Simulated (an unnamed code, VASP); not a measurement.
**BeH2 in VASP and in the unnamed code**

```
CELL_PARAMETERS angstrom
-3.37666 3.37666 3.37666
3.37666 -3.37666 3.37666
3.37666 3.37666 -3.37666
ATOMIC_POSITIONS crystal
Be 0.50000 0.75000 0.25000
Be 0.75000 0.25000 0.50000
Be 0.75000 0.50000 0.25000
Be 0.50000 0.25000 0.75000
Be 0.25000 0.75000 0.50000
Be 0.25000 0.50000 0.75000
H 0.58835 0.00000 0.41165
H 0.58835 0.58835 0.17671
H 0.41165 0.82329 0.41165
H 0.41165 0.58835 0.00000
H 0.82329 0.41165 0.41165
H 0.58835 0.17671 0.58835
H 0.00000 0.41165 0.58835
H 0.58835 0.41165 0.00000
H 0.00000 0.58835 0.41165
H 0.41165 0.00000 0.58835
H 0.41165 0.41165 0.82329
H 0.17671 0.58835 0.58835
```

Alike in both runs: task single point; functional PBE; k mesh 4 × 4 × 4; occupations gaussian, width 0.1 eV; no spin polarisation.

```csv
,VASP,unnamed code
version,VASP 6.6.1,unnamed code
potentials or method,"VASP PAW PBE potentials, release 64 (Be, H), cutoff 520 eV","scalar-relativistic, plane waves, PAW"
valence electrons in the cell,24,24
```

VASP gave:

| Item | Value |
| --- | --- |
| gap on the k mesh at the Fermi level (eV) | 2.31 |
| least direct gap on the mesh (eV) | 2.92 |
| rms of the force components (eV/Å) | 0.999 |

**Question.** Estimate the unnamed code's values.

**Answer.** gap on the k mesh at the Fermi level (eV): 2.32; least direct gap on the mesh (eV): 2.92; rms of the force components (eV/Å): 1.003.

Atom by atom the forces differ by 0.004 eV/Å (rms over components).

Run times:

- unnamed code: 3.7 s of wall time on 1 thread of an Arm Neoverse V1, started by `dft run input.yaml --threads 1 --pin off --max-ram 2048MiB --backend cpu --events-out ev --progress --plain --runs-dir out`.

Each time is that of a single run on a shared host, so it is rough. A time includes anything else that the run computed. The unnamed code was a development build. These times show the scale of the cost.
